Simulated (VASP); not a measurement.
Set up this calculation in VASP 6.6.1, as the native input.

```
Task                   : single point
Functional             : PBEsol
Potentials or basis    : VASP PAW PBE potentials, release 64 (Be)
Cutoff                 : 600 eV
k mesh                 : 8 × 8 × 4
Occupations            : gaussian, width 0.1 eV
Spin                   : no spin polarisation
Dipole correction      : no
Further INCAR settings : ALGO = Normal; EDIFF = 1e-06; NBANDS = 12
```

The structure of Be lies in POSCAR:

```
Be
1.0
    2.1065152295     -1.3922454205      0.0000000000
    2.1065152295      1.3922454205      0.0000000000
    0.0000000000      0.0000000000      5.6793160427
Be
4
Direct
    0.8500000000      0.1500000000      0.1170000000
    0.6500000000      0.3500000000      0.6170000000
    0.1500000000      0.8500000000      0.8830000000
    0.3500000000      0.6500000000      0.3830000000
```

These files were run (other wordings do the same):

INCAR

```
PREC = Accurate
ENCUT = 600
EDIFF = 1E-6
ISMEAR = 0
SIGMA = 0.1
LREAL = F
LASPH = T
NELM = 120
ALGO = Normal
ISIF = 2
LWAVE = F
LCHARG = F
GGA = PS
NBANDS = 12
GGA_COMPAT = F
```

KPOINTS

```
regular mesh
0
Gamma
  8 8 4
```

Potentials or basis: VASP PAW PBE potentials, release 64 (Be).

The run is started by

```bash
$ cat potpaw_PBE.64/Be/POTCAR > POTCAR
$ mpirun -np 1 vasp_std > vasp.out
```

Results of the run:

```
Pressure               : 22.3 GPa
Largest force          : 6.785 eV/Å
Band gap on the k mesh : zero (bands 4 and 5 overlap by 3.10 eV)
```

Caveat: the stress differs along the axes, from -28 to 80 GPa; the PAW data sets were made with another functional, which shifts forces and pressure a little.

Wall time 18 s on 1 thread of Intel(R) Xeon(R) Processor (Emerald Rapids) (shared host), peak memory 0.16 GiB.
